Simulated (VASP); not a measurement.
# VO2 (P4_2/mnm) in VASP: settings compared

VO2 is run at these levels: PBE, LDA, BLYP; tasks: relaxation of cell and atoms, single point.

All numbers are computed with VASP 6.6.1; they aren't measurements. Logs are shortened: lines on timing, memory, paths and dates and some standing lists are left out, and cuts for length are marked.

## Step 1: The cell of the first run

The structure is tetragonal, space group P4_2/mnm (No. 136). Conventional cell: a = 4.507 Å, b = 4.507 Å, c = 3.044 Å, α = 90.00°, β = 90.00°, γ = 90.00°. Within 2.5 Å of V (site symmetry mmm) lie 6 O at 1.91 to 1.99 Å. Within 2.6 Å of O (site symmetry m2m) lie 3 V at 1.91 to 1.99 Å and 1 O at 2.55 Å.

## Step 2: Relaxation of cell and atoms, PBE, collinear spin, ferromagnetic start

INCAR reads:

```
SYSTEM = VO2
ALGO = Normal
EDIFF = 1E-7
EDIFFG = -0.01
ENCUT = 600
GGA = PE
GGA_COMPAT = .False.
IBRION = 2
ISIF = 3
ISMEAR = -1
ISPIN = 2
LASPH = .True.
LCHARG = .False.
LMAXMIX = 4
LORBIT = 11
LREAL = .False.
LWAVE = .False.
MAGMOM = 2 2 0 0 0 0
NELM = 200
NELMIN = 4
NSW = 60
PREC = Accurate
SIGMA = 0.05
```

KPOINTS reads:

```
k-points
0
Gamma
  6 6 9
  0 0 0
```

POSCAR reads:

```
VO2
1.0
    4.5072020454      0.0000000000      0.0000000000
    0.0000000000      4.5072020454      0.0000000000
    0.0000000000      0.0000000000      3.0444500000
V O
2 4
Direct
    0.5000000000      0.5000000000      0.5000000000
    0.0000000000      0.0000000000      0.0000000000
    0.2003580000      0.7996420000      0.5000000000
    0.7996420000      0.2003580000      0.5000000000
    0.7003580000      0.7003580000      0.0000000000
    0.2996420000      0.2996420000      0.0000000000
```

Potentials or basis: VASP PAW PBE potentials, release 64 (V_sv, O).

On the command line:

```bash
$ cat potpaw_PBE.64/V_sv/POTCAR potpaw_PBE.64/O/POTCAR > POTCAR
$ mpirun -np 1 vasp_std > vasp.out
```

OUTCAR:

```text
SYSTEM = VO2
   EDIFF = 1E-7
   EDIFFG = -0.01
   ENCUT = 600
   GGA = PE
   IBRION = 2
   ISIF = 3
   ISMEAR = -1
   ISPIN = 2
   LASPH = .True.
   LORBIT = 11
   LREAL = .False.
   NELM = 200
   NELMIN = 4
   NSW = 60
   PREC = Accurate

 ion  position               nearest neighbor table
   1  0.500  0.500  0.500-   3 1.91   4 1.91   5 1.99   6 1.99   5 1.99   6 1.99
   2  0.000  0.000  0.000-   5 1.91   6 1.91   3 1.99   4 1.99   3 1.99   4 1.99
   3  0.200  0.800  0.500-   1 1.91   2 1.99   2 1.99
   4  0.800  0.200  0.500-   1 1.91   2 1.99   2 1.99
   5  0.700  0.700  0.000-   2 1.91   1 1.99   1 1.99
   6  0.300  0.300  0.000-   2 1.91   1 1.99   1 1.99

  LATTYP: Found a simple tetragonal cell.
 ALAT       =     4.5072020454
 C/A-ratio  =     0.6754633960

  Lattice vectors:

 A1 = (   4.5072020454,   0.0000000000,   0.0000000000)
 A2 = (   0.0000000000,   4.5072020454,   0.0000000000)
 A3 = (   0.0000000000,   0.0000000000,   3.0444500000)

Analysis of symmetry for initial positions (statically):
=====================================================================
 Subroutine PRICEL returns:
 Original cell was already a primitive cell.

 Routine SETGRP: Setting up the symmetry group for a
 simple tetragonal supercell.

 Subroutine GETGRP returns: Found 16 space group operations
 (whereof  8 operations were pure point group operations)
 out of a pool of 16 trial point group operations.

The static configuration has the point symmetry D_2h.
 The point group associated with its full space group is D_4h.

Analysis of symmetry for dynamics (positions and initial velocities):
=====================================================================
 Subroutine PRICEL returns:
 Original cell was already a primitive cell.

 Routine SETGRP: Setting up the symmetry group for a
 simple tetragonal supercell.

 Subroutine GETGRP returns: Found 16 space group operations
 (whereof  8 operations were pure point group operations)
 out of a pool of 16 trial point group operations.

The dynamic configuration has the point symmetry D_2h.
 The point group associated with its full space group is D_4h.

Analysis of structural, dynamic, and magnetic symmetry:
=====================================================================
 Subroutine PRICEL returns:
 Original cell was already a primitive cell.

 Routine SETGRP: Setting up the symmetry group for a
 simple tetragonal supercell.

 Subroutine GETGRP returns: Found 16 space group operations
 (whereof  8 operations were pure point group operations)
 out of a pool of 16 trial point group operations.

The overall configuration has the point symmetry D_2h.
 The point group associated with its full space group is D_4h.

 Subroutine INISYM returns: Found 16 space group operations
 (whereof  8 operations are pure point group operations),
 and found     1 'primitive' translations

----------------------------------------------------------------------------------------

                                     Primitive cell

  volume of cell :      61.8476

  direct lattice vectors                    reciprocal lattice vectors
     4.507202045  0.000000000  0.000000000     0.221867134  0.000000000  0.000000000
     0.000000000  4.507202045  0.000000000     0.000000000  0.221867134  0.000000000
     0.000000000  0.000000000  3.044450000     0.000000000  0.000000000  0.328466554

  length of vectors
     4.507202045  4.507202045  3.044450000     0.221867134  0.221867134  0.328466554

  position of ions in fractional coordinates (direct lattice)
     0.500000000  0.500000000  0.500000000
     0.000000000  0.000000000  0.000000000
     0.200358000  0.799642000  0.500000000
     0.799642000  0.200358000  0.500000000
     0.700358000  0.700358000  0.000000000
     0.299642000  0.299642000  0.000000000

  ion indices of the primitive-cell ions
   primitive index   ion index
                 1           1
                 2           2
                 3           3
                 4           4
                 5           5
                 6           6

----------------------------------------------------------------------------------------

 KPOINTS: k-points

Automatic generation of k-mesh.
 Grid dimensions read from file:
 generate k-points for:    6    6    9

 Generating k-lattice:

  Cartesian coordinates                     Fractional coordinates (reciprocal lattice)
     0.036977856  0.000000000  0.000000000     0.166666667  0.000000000  0.000000000
     0.000000000  0.036977856  0.000000000     0.000000000  0.166666667  0.000000000
     0.000000000  0.000000000  0.036496284     0.000000000  0.000000000  0.111111111

  Length of vectors
     0.036977856  0.036977856  0.036496284

  Shift w.r.t. Gamma in fractional coordinates (k-lattice)
     0.000000000  0.000000000  0.000000000

 Subroutine IBZKPT returns following result:
 ===========================================

 Found     50 irreducible k-points:

 Following reciprocal coordinates:
            Coordinates               Weight
  0.000000  0.000000  0.000000      1.000000
  0.166667  0.000000  0.000000      4.000000
  0.333333  0.000000  0.000000      4.000000
  0.500000  0.000000  0.000000      2.000000
  0.166667  0.166667  0.000000      4.000000
  0.333333  0.166667  0.000000      8.000000
[... 16 lines left out ...]
  0.333333  0.000000  0.222222      8.000000
  0.500000  0.000000  0.222222      4.000000
 [... further k-points ...]
   k-points           NKPTS =     50   k-points in BZ     NKDIM =     50   number of bands    NBANDS=     32
   number of dos      NEDOS =    301   number of ions     NIONS =      6
   total plane-waves  NPLWV =  31104
   dimension x,y,z NGX =    36 NGY =   36 NGZ =   24
   dimension x,y,z NGXF=    72 NGYF=   72 NGZF=   48
   ions per type =               2   4
   NGX,Y,Z   is equivalent  to a cutoff of  13.28, 13.28, 13.11 a.u.
   NGXF,Y,Z  is equivalent  to a cutoff of  26.56, 26.56, 26.21 a.u.
 SYSTEM =  VO2
   PREC   = accura    normal or accurate (medium, high low for compatibility)
   ISTART =      0    job   : 0-new  1-cont  2-samecut
   ICHARG =      2    charge: 1-file 2-atom 10-const
   ISPIN  =      2    spin polarized calculation?
   LNONCOLLINEAR =      F non collinear calculations
   LSORBIT =      F    spin-orbit coupling
   LASPH  =      T    aspherical Exc in radial PAW
   ENCUT  =  600.0 eV  44.10 Ry    6.64 a.u.   9.00  9.00  6.08*2*pi/ulx,y,z
   NELM   =    200;   NELMIN=  4; NELMDL= -5     # of ELM steps
   EDIFF  = 0.1E-06   stopping-criterion for ELM
   LREAL  =      F    real-space projection
   EDIFFG = -.1E-01   stopping-criterion for IOM
   NSW    =     60    number of steps for IOM
   IBRION =      2    ionic relax: 0-MD 1-quasi-New 2-CG
   NFREE  =      1    steps in history (QN), initial steepest desc. (CG)
   ISIF   =      3    stress and relaxation
   ISYM   =      2    0-nonsym 1-usesym 2-fastsym
   POTIM  = 0.5000    time-step for ionic-motion
   TEBEG  =    0.0;   TEEND  =   0.0 temperature during run
   PSTRESS=    0.0 pullay stress
   NELECT =      50.0000    total number of electrons
   NUPDOWN=      -1.0000    fix difference up-down
   EMIN   =  10.00;   EMAX   =-10.00  energy-range for DOS
   EFERMI =   0.00;   METHOD = LEGACY
   ISMEAR =    -1;   SIGMA  =   0.05  broadening in eV -4-tet -1-fermi 0-gaus
   EFERMI_NEDOS =   21; number of points for ismear=-14 and -15
   IALGO  =     38    algorithm
   IMIX   =      4    mixing-type and parameters
     AMIX     =   0.40;   BMIX     =  1.00
     AMIX_MAG =   1.60;   BMIX_MAG =  1.00
  volume/ion in A,a.u.               =      10.31        69.56
  Fermi-wavevector in a.u.,A,eV,Ry     =   1.525073  2.881969 31.645064  2.325847
  Thomas-Fermi vector in A             =   2.633293
   LORBIT       =     11    0 simple, 1 ext, 2 COOP (PROOUT), +10 PAW based schemes
   GGA     = PE    functional components
   LHFCALC =     F    Hartree Fock is set to
   AEXX    =    0.0000 exact exchange contribution
   IVDW    =     0    specifies the selected vdW correction
   LEPSILON=     F    determine dielectric tensor
   LRPA    =     F    only Hartree local field effects (RPA)
 conjugate gradient relaxation of ions
 spin polarized calculation
  energy-cutoff  :      600.00
  volume of cell :       61.85
 maximum number of plane-waves:      2092
   NGX = 19   NGY = 19   NGZ = 13

--------------------------------------- Ionic step        1  -------------------------------------------

 number of electron      49.9999994 magnetization       1.9999957

 Free energy of the ion-electron system (eV)
  ---------------------------------------------------
  ext. energy  EPLUGINS =         0.00000000
  ---------------------------------------------------
  free energy    TOTEN  =       -51.70042753 eV

  energy without entropy =      -51.65578598  energy(sigma->0) =      -51.67810675

------------------------ aborting loop because EDIFF is reached ----------------------------------------

  FORCE on cell =-STRESS in cart. coord.  units (eV):
  Direction    XX          YY          ZZ          XY          YZ          ZX
  --------------------------------------------------------------------------------------
  -------------------------------------------------------------------------------------
  Total       -0.9454081     -0.9454081     -7.7361316     -0.0000000      0.0000000      0.0000000
  in kB      -24.4910283    -24.4910283   -200.4063738     -0.0000000      0.0000000      0.0000000
  external PRESSURE =     -83.1294768 kB  Pullay stress =       0.0000000 kB
[... 305 lines left out ...]
  energy  without entropy=      -51.9652050022  energy(sigma->0) =      -51.97678113

--------------------------------------- Ionic step        9  -------------------------------------------

 number of electron      49.9999979 magnetization       1.9979340

 Free energy of the ion-electron system (eV)
  ---------------------------------------------------
  ext. energy  EPLUGINS =         0.00000000
  ---------------------------------------------------
  free energy    TOTEN  =       -51.98840172 eV

  energy without entropy =      -51.96531390  energy(sigma->0) =      -51.97685781

 E-fermi :   6.1384     XC(G=0): -11.7006

 val. band max:        6.1292476413   @ k =   0.0000   0.0000   0.2222
 cond. band min:       6.1529737093   @ k =   0.1667   0.0000   0.0000
 fundamental gap:      0.0237260680
 Fermi energy:         6.1383723289

 spin component 1

 k-point     1 :       0.0000    0.0000    0.0000
  band No.  band energies     occupation
      1     -59.9471      1.00000
      2     -59.9385      1.00000
      3     -33.7719      1.00000
      4     -33.7719      1.00000
      5     -33.6972      1.00000
      6     -33.6910      1.00000
[... 829 lines left out ...]
     31       8.7978      0.00000
     32       8.7978      0.00000

 [... further k-points ...]

 spin component 2

 k-point     1 :       0.0000    0.0000    0.0000
  band No.  band energies     occupation
      1     -58.8421      1.00000
      2     -58.8330      1.00000
      3     -32.6790      1.00000
      4     -32.6790      1.00000
      5     -32.6307      1.00000
      6     -32.6116      1.00000
[... 829 lines left out ...]
     31       9.3196      0.00000
     32       9.3196      0.00000

 [... further k-points ...]
[... 5 lines left out ...]
  --------------------------------------------------------------------------------------
  -------------------------------------------------------------------------------------
  Total        0.0212989      0.0212989     -0.0140878      0.0000000      0.0000000      0.0000000
  in kB        0.5708312      0.5708312     -0.3775683      0.0000000      0.0000000      0.0000000
  external PRESSURE =       0.2546980 kB  Pullay stress =       0.0000000 kB
[... 21 lines left out ...]
  FREE ENERGIE OF THE ION-ELECTRON SYSTEM (eV)
  ---------------------------------------------------
  free  energy   TOTEN  =       -51.9884017172 eV

  energy  without entropy=      -51.9653138970  energy(sigma->0) =      -51.97685781

 reached required accuracy - stopping structural energy minimisation

 total charge

# of ion       s       p       d       tot
------------------------------------------
    1        2.280   6.331   2.899  11.510
    2        2.280   6.331   2.899  11.510
    3        1.569   3.474   0.000   5.042
    4        1.569   3.474   0.000   5.042
    5        1.569   3.474   0.000   5.042
    6        1.569   3.474   0.000   5.042
--------------------------------------------------
tot         10.834  26.557   5.798  43.189

 magnetization (x)

# of ion       s       p       d       tot
------------------------------------------
    1        0.013   0.012   1.025   1.050
    2        0.013   0.012   1.025   1.050
    3       -0.002  -0.052   0.000  -0.054
    4       -0.002  -0.052   0.000  -0.054
    5       -0.002  -0.052   0.000  -0.054
    6       -0.002  -0.052   0.000  -0.054
--------------------------------------------------
tot          0.018  -0.183   2.050   1.884
```

It took 21 min on 1 thread of Oxide Virtual Turin-like, shared host; peak memory 0.29 GiB.

Results:

```
Free energy                                           : -51.9884 eV
Relaxed volume                                        : 9.96 Å³/atom
Relaxed cell                                          : a = 4.586 Å, b = 4.586 Å, c = 2.842 Å, α = 90.00°, β = 90.00°, γ = 90.00°
Space group after relaxing (to 0.1 Å)                 : P4_2/mnm (No. 136)
Energy gained by relaxing                             : 48.0 meV/atom
Ionic steps                                           : 9
Pressure after relaxing                               : 0.0 GPa
Band gap on the k mesh                                : zero (filled and empty bands overlap)
Net moment                                            : 2.00 μB per cell
Site moments                                          : V +1.05; O -0.05 μB
Valence electrons inside the program's atomic spheres : V 11.51; O 5.04
```

Stress tensor (GPa, compression positive):
```
 0.06  0.00  0.00
 0.00  0.06  0.00
 0.00  0.00 -0.04
```

Step by step:
```csv
step,energy change (eV),largest force (eV/Å),pressure (GPa),volume (Å³)
1,0.0000,0.2413,-8.31,61.85
2,-0.1647,0.3042,11.93,57.12
3,-0.2017,0.0873,5.23,58.41
4,-0.2824,0.1610,2.19,59.38
5,-0.2825,0.1594,2.27,59.35
6,-0.2819,0.0689,-2.64,60.43
7,-0.2877,0.0441,-0.17,59.87
8,-0.2879,0.0166,-0.05,59.81
9,-0.2880,0.0007,0.03,59.78
```

Final structure:
```cif
data_structure
_symmetry_space_group_name_H-M 'P 1'
_symmetry_Int_Tables_number 1
_cell_length_a 4.5860
_cell_length_b 4.5860
_cell_length_c 2.8424
_cell_angle_alpha 90.000
_cell_angle_beta 90.000
_cell_angle_gamma 90.000
_cell_volume 59.78
loop_
_atom_site_label
_atom_site_type_symbol
_atom_site_fract_x
_atom_site_fract_y
_atom_site_fract_z
_atom_site_occupancy
V1 V 0.50000 0.50000 0.50000 1
V2 V 0.00000 0.00000 0.00000 1
O1 O 0.20005 0.79995 0.50000 1
O2 O 0.79995 0.20005 0.50000 1
O3 O 0.70005 0.70005 0.00000 1
O4 O 0.29995 0.29995 0.00000 1
```

Levels at points of the mesh, in eV from the Fermi level:
Spin up:
```
           k point  band 24  band 25  band 26  band 27  band 28  band 29
(0.00, 0.00, 0.00)    -1.49    -1.01    -0.78    -0.33    -0.33    -0.22
(0.50, 0.00, 0.00)    -2.15    -0.32    -0.32     0.28     0.28     0.98
(0.50, 0.50, 0.00)    -2.67    -0.98    -0.98    -0.31    -0.31     1.37
```
Spin down:
| k point | band 21 | band 22 | band 23 | band 24 | band 25 | band 26 | band 27 | band 28 |
| --- | --- | --- | --- | --- | --- | --- | --- | --- |
| (0.00, 0.00, 0.00) | -2.10 | -1.99 | -1.99 | -1.49 | 0.20 | 0.25 | 0.83 | 0.95 |
| (0.50, 0.00, 0.00) | -3.04 | -3.04 | -2.23 | -2.23 | 0.79 | 0.79 | 1.48 | 1.48 |
| (0.50, 0.50, 0.00) | -2.78 | -2.78 | -2.73 | -2.73 | 0.15 | 0.15 | 0.96 | 0.96 |

Caveat: semilocal functionals often make such compounds metallic where correlation or magnetic order opens a gap, which also shifts bond lengths. With open d or f shells a metallic result of PBE can be an artefact of self-interaction; +U or a hybrid may open a gap.

## Step 3: Single point, LDA, collinear spin, ferromagnetic start

This run uses another cell than the first one, of 10.10 Å³/atom.

INCAR reads:

```
PREC = Accurate
ENCUT = 600
EDIFF = 1E-6
ISMEAR = -1
SIGMA = 0.05
LREAL = F
LASPH = T
NELM = 200
ALGO = Normal
ISIF = 2
LWAVE = F
LCHARG = F
ISPIN = 2
MAGMOM = 2 2 0 0 0 0
LORBIT = 11
LMAXMIX = 4
GGA = CA
NBANDS = 38
GGA_COMPAT = F
```

KPOINTS reads:

```
Automatic mesh
0
Gamma
  6 6 9
```

POSCAR: that of step 2 with these lines changed.

```diff
@@ -2,5 +2,5 @@
 1.0
-    4.5072020454      0.0000000000      0.0000000000
-    0.0000000000      4.5072020454      0.0000000000
-    0.0000000000      0.0000000000      3.0444500000
+    4.4769514558      0.0000000000      0.0000000000
+    0.0000000000      4.4769514558      0.0000000000
+    0.0000000000      0.0000000000      3.0240168340
 V O
```

Potentials or basis: VASP PAW LDA potentials, release 64 (V_sv, O).

On the command line:

```bash
$ cat potpaw_LDA.64/V_sv/POTCAR potpaw_LDA.64/O/POTCAR > POTCAR
$ mpirun -np 1 vasp_std > vasp.out
```

Wall time 5.4 min (1 thread of Oxide Virtual Turin-like, shared host); peak memory 0.27 GiB.

The run converged. Its results:

```yaml
Free_energy: -56.9256 eV
Pressure: -18.3 GPa
Largest_force: 0.317 eV/Å
Band_gap_on_the_k_mesh: zero (filled and empty bands overlap)
Net_moment: 2.00 μB per cell
Site_moments: V +1.02; O -0.04 μB
Valence_electrons_inside_the_program's_atomic_spheres: V 11.47; O 5.00
```

Forces in eV/Å, atoms in the order of the input:
```
V    0.000  0.000  0.000
V    0.000  0.000  0.000
O   -0.224  0.224  0.000
O    0.224 -0.224  0.000
O   -0.224 -0.224  0.000
O    0.224  0.224  0.000
```

Stress tensor (GPa, compression positive):
```
-11.21   0.00   0.00
  0.00 -11.21   0.00
  0.00   0.00 -32.38
```

Levels at points of the mesh, in eV from the Fermi level:
Spin up:
```
           k point  band 22  band 23  band 24  band 25  band 26  band 27  band 28  band 29  band 30  band 31
(0.00, 0.00, 0.00)    -1.73    -1.73    -1.21    -0.79    -0.51    -0.40    -0.37    -0.37     1.89     1.91
(0.50, 0.00, 0.00)    -3.53    -2.01    -2.01    -0.12    -0.12     0.39     0.39     0.90     0.90     3.36
(0.50, 0.50, 0.00)    -2.97    -2.56    -2.56    -0.74    -0.74    -0.34    -0.34     1.31     1.31     3.32
```
Spin down:
```csv
k point,band 20,band 21,band 22,band 23,band 24,band 25,band 26,band 27,band 28,band 29
"(0.00, 0.00, 0.00)",-3.85,-2.18,-1.78,-1.78,-1.30,0.21,0.37,0.50,0.57,0.57
"(0.50, 0.00, 0.00)",-4.60,-3.41,-3.41,-2.06,-2.06,0.80,0.80,1.25,1.25,1.66
"(0.50, 0.50, 0.00)",-3.53,-2.98,-2.98,-2.57,-2.57,0.22,0.22,0.60,0.60,1.97
```

Caveat: the stress differs along the axes, from -32 to -11 GPa; semilocal functionals often make such compounds metallic where correlation or magnetic order opens a gap, which also shifts bond lengths. With open d or f shells a metallic result of LDA can be an artefact of self-interaction; +U or a hybrid may open a gap.

[end of part 1 of 2]

The gap in the log of VASP goes by the Fermi energy; the results here count the filled bands.